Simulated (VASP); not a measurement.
A run of VASP 6.6.1 is set up as follows.

Contents of INCAR:

```
SYSTEM = Sn3GeO4
ALGO = Normal
EDIFF = 1E-7
EDIFFG = -0.01
ENCUT = 600
GGA = PE
GGA_COMPAT = .FALSE.
IBRION = 2
ISIF = 4
ISMEAR = 0
LASPH = .TRUE.
LCHARG = .FALSE.
LREAL = .FALSE.
LWAVE = .FALSE.
NELM = 120
NELMIN = 4
NSW = 50
PREC = Accurate
SIGMA = 0.02
```

KPOINTS

```
k-points
0
G
  8 8 4
  0 0 0
```

File POSCAR:

```
Sn3GeO4
1.0
    3.8579571886      0.0000000000      0.0000000000
    0.0000000000      3.8579571886      0.0000000000
    0.0000000000      0.0000000000     10.2355466984
Sn Ge O
3 1 4
Direct
    0.5000000000      0.5000000000      0.1213835397
    0.5000000000      0.5000000000      0.6063605034
    0.0000000000      0.0000000000      0.8886023630
    0.0000000000      0.0000000000      0.3941706610
    0.0000000000      0.5000000000      0.0046371959
    0.0000000000      0.5000000000      0.4901037706
    0.5000000000      0.0000000000      0.0046371959
    0.5000000000      0.0000000000      0.4901037706
```

Potentials or basis: VASP PAW PBE potentials, release 64 (Sn_d, Ge_d, O).

Launch:

```bash
$ cat potpaw_PBE.64/Sn_d/POTCAR potpaw_PBE.64/Ge_d/POTCAR potpaw_PBE.64/O/POTCAR > POTCAR
$ mpirun -np 1 vasp_std > vasp.out
```

(1) What does it give for the band gap on the k mesh?

## Answers

(1) 1.15 eV (least direct gap 1.68 eV).

Caveat: spin-orbit coupling is left out, which moves the levels of the heavy elements.

The PBE cell relaxation behind this (8 atoms in its input) needed 37 min (wall time) on one MPI rank of virtual AMD Turin. The host was shared with other jobs, which can slow a run.
